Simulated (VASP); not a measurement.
# MgB2 in VASP: a series of runs

Runs on MgB2. Level: LDA. Tasks: electric field gradients.

Everything below comes from runs of VASP 6.6.1. Logs are shortened: lines on timing, memory, paths and dates and some standing lists are left out, and cuts for length are marked.

## 1. The cell of the first run

Symmetry: P6/mmm, No. 191, hexagonal system. The conventional cell has a = 3.147 Å, b = 3.147 Å, c = 3.523 Å, α = 90.00°, β = 90.00°, γ = 120.00°. Within 3.3 Å of Mg (site symmetry 6/mmm) lie 12 B at 2.53 Å and 6 Mg at 3.15 Å. B (site symmetry -6m2) has 3 B at 1.82 Å within 2.4 Å.

## 2. Electric field gradients, LDA (equal xx and yy strain of +2 %)

File INCAR:

```
SYSTEM = MgB2
ALGO = Normal
EDIFF = 1E-8
ENCUT = 520
GGA_COMPAT = .False.
ISIF = 2
ISMEAR = -1
LASPH = .True.
LCHARG = .False.
LEFG = .True.
LREAL = .False.
LWAVE = .False.
NBANDS = 11
NELM = 120
PREC = Accurate
SIGMA = 0.05
```

File KPOINTS:

```
k-points
0
Gamma
  15 15 12
  0 0 0
```

File POSCAR:

```
MgB2
1.0
    3.1467007196      0.0000000000      0.0000000000
   -1.5733503599      2.7251227613      0.0000000000
    0.0000000000      0.0000000000      3.5230000000
Mg B
1 2
Direct
    0.0000000000      0.0000000000      0.0000000000
    0.3333333333      0.6666666667      0.5000000000
    0.6666666667      0.3333333333      0.5000000000
```

Potentials or basis: VASP PAW LDA potentials, release 64 (Mg, B).

The run is started by

```console
$ cat potpaw_LDA.64/Mg/POTCAR potpaw_LDA.64/B/POTCAR > POTCAR
$ mpirun -np 1 vasp_std > vasp.out
```

OUTCAR:

```text
SYSTEM = MgB2
   EDIFF = 1E-8
   ENCUT = 520
   ISIF = 2
   ISMEAR = -1
   LASPH = .True.
   LREAL = .False.
   NELM = 120
   PREC = Accurate

 ion  position               nearest neighbor table
   1  0.000  0.000  0.000-   2 2.53   3 2.53   2 2.53   3 2.53   3 2.53   3 2.53   2 2.53   2 2.53
                             3 2.53   3 2.53   2 2.53   2 2.53
   2  0.333  0.667  0.500-   3 1.82   3 1.82   3 1.82   1 2.53   1 2.53   1 2.53   1 2.53   1 2.53
                             1 2.53
   3  0.667  0.333  0.500-   2 1.82   2 1.82   2 1.82   1 2.53   1 2.53   1 2.53   1 2.53   1 2.53
                             1 2.53

  LATTYP: Found a hexagonal cell.
 ALAT       =     3.1467007196
 C/A-ratio  =     1.1195853416

  Lattice vectors:

 A1 = (   3.1467007196,   0.0000000000,   0.0000000000)
 A2 = (  -1.5733503599,   2.7251227613,   0.0000000000)
 A3 = (   0.0000000000,   0.0000000000,   3.5230000000)

Analysis of symmetry for initial positions (statically):
=====================================================================
 Subroutine PRICEL returns:
 Original cell was already a primitive cell.

 Routine SETGRP: Setting up the symmetry group for a
 hexagonal supercell.

 Subroutine GETGRP returns: Found 24 space group operations
 (whereof 24 operations were pure point group operations)
 out of a pool of 24 trial point group operations.

The static configuration has the point symmetry D_6h.

Analysis of symmetry for dynamics (positions and initial velocities):
=====================================================================
 Subroutine PRICEL returns:
 Original cell was already a primitive cell.

 Routine SETGRP: Setting up the symmetry group for a
 hexagonal supercell.

 Subroutine GETGRP returns: Found 24 space group operations
 (whereof 24 operations were pure point group operations)
 out of a pool of 24 trial point group operations.

The dynamic configuration has the point symmetry D_6h.

 Subroutine INISYM returns: Found 24 space group operations
 (whereof 24 operations are pure point group operations),
 and found     1 'primitive' translations

----------------------------------------------------------------------------------------

                                     Primitive cell

  volume of cell :      30.2102

[... 139 lines left out ...]

 val. band max:        4.8983366226   @ k =   0.1333  -0.0000   0.4167
 cond. band min:       4.9252903947   @ k =   0.1333  -0.0000   0.5000
 fundamental gap:      0.0269537721
 Fermi energy:         4.9170486999

 k-point     1 :       0.0000    0.0000    0.0000
  band No.  band energies     occupation
      1      -7.1138      2.00000
      2       2.2801      2.00000
      3       5.1663      0.01360
      4       5.1663      0.01360
      5       6.7984      0.00000
      6      10.8247      0.00000
      7      10.8247      0.00000
      8      12.4024      0.00000
      9      14.2897      0.00000
     10      16.7800      0.00000
     11      20.6519      0.00000
[... 309 lines left out ...]
 k-point    24 :       0.4000    0.2000    0.0000
  band No.  band energies     occupation
      1      -2.9498      2.00000
      2      -2.2781      2.00000
      3       0.5874      2.00000
      4       5.8236      0.00000
      5       7.6649      0.00000
      6      10.6086      0.00000
      7      10.7563      0.00000
      8      12.4803      0.00000
      9      14.2635      0.00000
     10      16.2389      0.00000
     11      17.7350      0.00000

 [... further k-points ...]
[... 5 lines left out ...]
  --------------------------------------------------------------------------------------
  -------------------------------------------------------------------------------------
  Total       -3.1813843     -3.1813843     -1.4776156      0.0000000      0.0000000      0.0000000
  in kB     -168.7223267   -168.7223267    -78.3642370      0.0000000      0.0000000      0.0000000
  external PRESSURE =    -138.6029635 kB  Pullay stress =       0.0000000 kB

 VOLUME and BASIS-vectors are now :
 -----------------------------------------------------------------------------
  energy-cutoff  :      520.00
  volume of cell :       30.21
      direct lattice vectors                 reciprocal lattice vectors
     3.146700720  0.000000000  0.000000000     0.317793171  0.183477973  0.000000000
    -1.573350360  2.725122761  0.000000000     0.000000000  0.366955946  0.000000000
     0.000000000  0.000000000  3.523000000     0.000000000  0.000000000  0.283848992

 POSITION                                       TOTAL-FORCE (eV/Angst)
 -----------------------------------------------------------------------------------
      0.00000      0.00000      0.00000        -0.000000      0.000000      0.000000
     -0.00000      1.81675      1.76150        -0.000000      0.000000      0.000000
      1.57335      0.90837      1.76150         0.000000     -0.000000     -0.000000
 -----------------------------------------------------------------------------------
    total drift:                                0.000000     -0.000000      0.000000

  FREE ENERGIE OF THE ION-ELECTRON SYSTEM (eV)
  ---------------------------------------------------
  free  energy   TOTEN  =       -17.1542791872 eV

  energy  without entropy=      -17.1475946784  energy(sigma->0) =      -17.15093693

 Electric field gradients (V/A^2)
---------------------------------------------------------------------
 ion       V_xx      V_yy      V_zz      V_xy      V_xz      V_yz
---------------------------------------------------------------------
   1       0.321     0.321    -0.642    -0.000    -0.000    -0.000
   2      -9.653    -9.653    19.305     0.000     0.000    -0.000
   3      -9.653    -9.653    19.305     0.000     0.000     0.000
---------------------------------------------------------------------

 Electric field gradients after diagonalization (V/A^2)
 (convention: |V_zz| > |V_xx| > |V_yy|)
----------------------------------------------------------------------
 ion       V_xx      V_yy      V_zz     asymmetry (V_yy - V_xx)/ V_zz
----------------------------------------------------------------------
   1       0.321     0.321    -0.642       0.000
   2      -9.653    -9.653    19.305       0.000
   3      -9.653    -9.653    19.305       0.000
----------------------------------------------------------------------

           NMR quadrupolar parameters

 Cq : quadrupolar parameter    Cq=e*Q*V_zz/h
 eta: asymmetry parameters     (V_yy - V_xx)/ V_zz
 Q  : nuclear electric quadrupole moment in mb (millibarn)
----------------------------------------------------------------------
 ion       Cq(MHz)       eta       Q (mb)
----------------------------------------------------------------------
   1      -0.002       0.000       1.000
   2       0.047       0.000       1.000
   3       0.047       0.000       1.000
----------------------------------------------------------------------
```

OSZICAR:

```text
N       E                     dE             d eps       ncg     rms          rms(c)
DAV:   1     0.247066947592E+01    0.24707E+01   -0.38120E+03  4414   0.609E+02
DAV:   2    -0.182117818274E+02   -0.20682E+02   -0.19572E+02  5395   0.105E+02
DAV:   3    -0.187912613958E+02   -0.57948E+00   -0.57700E+00  5365   0.145E+01
DAV:   4    -0.187926555184E+02   -0.13941E-02   -0.13940E-02  4873   0.786E-01
DAV:   5    -0.187926597598E+02   -0.42413E-05   -0.42410E-05  5214   0.442E-02    0.484E+00
DAV:   6    -0.174067359081E+02    0.13859E+01   -0.17364E+00  4703   0.601E+00    0.221E+00
DAV:   7    -0.171617430910E+02    0.24499E+00   -0.94758E-01  4891   0.443E+00    0.630E-01
DAV:   8    -0.171621176185E+02   -0.37453E-03   -0.92166E-02  4672   0.163E+00    0.365E-01
DAV:   9    -0.171543515902E+02    0.77660E-02   -0.17038E-02  4712   0.585E-01    0.557E-02
DAV:  10    -0.171542842593E+02    0.67331E-04   -0.88826E-04  5124   0.168E-01    0.200E-02
DAV:  11    -0.171542803606E+02    0.38987E-05   -0.30836E-05  4705   0.320E-02    0.440E-03
DAV:  12    -0.171542792740E+02    0.10866E-05   -0.56266E-06  4766   0.107E-02    0.141E-03
DAV:  13    -0.171542791895E+02    0.84415E-07   -0.22611E-07  4794   0.268E-03    0.272E-04
DAV:  14    -0.171542791872E+02    0.23566E-08   -0.12677E-08  3793   0.670E-04
   1 F= -.17154279E+02 E0= -.17150937E+02  d E =-.668451E-02
```

stdout:

```text
POSCAR found type information on POSCAR MgB
 POSCAR found :  2 types and       3 ions
 scaLAPACK will be used
 LDA part: xc-table for (Slater(with rela. corr.)+CA(PZ))
 , standard interpolation
 POSCAR, INCAR and KPOINTS ok, starting setup
 FFT: planning ... GRIDC
 FFT: planning ... GRID_SOFT
 FFT: planning ... GRID
 WAVECAR not read
 entering main loop
ion   1

ion   2

ion   3
```

Wall time 65 s (1 thread of Intel Xeon 8481C, shared host); peak memory 0.18 GiB.

What came out:

| Quantity | Value |
| --- | --- |
| Free energy | -17.1543 eV |
| Pressure | -13.9 GPa |
| Band gap on the k mesh | zero (bands 4 and 5 overlap by 3.82 eV) |
| Largest electric field gradient by atom | Mg -0.6; B +19.3 V/Å² |

Electric field gradients, principal values (V/Å²):
| atom | least | middle | greatest (by size) |
| --- | --- | --- | --- |
| 1 Mg | 0.321 | 0.321 | -0.642 |
| 2 B | -9.653 | -9.653 | 19.305 |
| 3 B | -9.653 | -9.653 | 19.305 |

Caveat: the cell differs from its parent crystal (equal xx and yy strain of +2 %); the stress differs along the axes, from -17 to -8 GPa; without QUAD_EFG the Cq values of the log hold for a quadrupole moment of 1 mb, not for the nuclei.

[end of part 1 of 2]

The gap in the log of VASP goes by the Fermi energy; the results here count the filled bands.